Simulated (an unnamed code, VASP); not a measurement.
## TiC3: VASP beside the unnamed code

```
CELL_PARAMETERS angstrom
4.05135 0.00000 0.00000
0.00000 4.05135 0.00000
0.00000 0.00000 4.05229
ATOMIC_POSITIONS crystal
Ti 0.00000 0.00000 0.50000
C 0.00000 0.00000 0.00000
C 0.00000 0.50000 0.50000
C 0.50000 0.00000 0.50000
```

Alike in both runs: functional PBE; k mesh 5 × 5 × 5; occupations gaussian, width 0.2 eV; no spin polarisation.

The unnamed code relaxed the structure, and its values are those at the end. VASP's run is a single point on that final structure, the one shown.

|  | VASP | unnamed code |
| --- | --- | --- |
| version | VASP 6.6.1 | unnamed code |
| potentials or method | VASP PAW PBE potentials, release 64 (Ti_sv, C) | scalar-relativistic, plane waves, PAW |
| plane-wave cutoff (eV) | 600 | 420 |
| valence electrons in the cell | 24 | 24 |

The unnamed code gave:

```
gap on the k mesh at the Fermi level (eV) : none
pressure (GPa)                            : 0.1
```

Question: What did VASP give for the same quantities?

Answer: gap on the k mesh at the Fermi level (eV): none; pressure (GPa): -0.1.

A gap of «none» marks a metal or a gap that the smearing closes.

How long it took:

- unnamed code: 3.1 s of wall time on 1 thread of an AMD EPYC 9R45 (Zen 5), started by `dft run input.yaml --threads 1 --pin off --max-ram 2560MiB --backend cpu --events-out ev --progress --plain --runs-dir out`.

Each time is that of a single run on a host shared with other jobs, which can slow it. The unnamed code's time covers its whole relaxation, of 7 steps. The unnamed code was a development build.
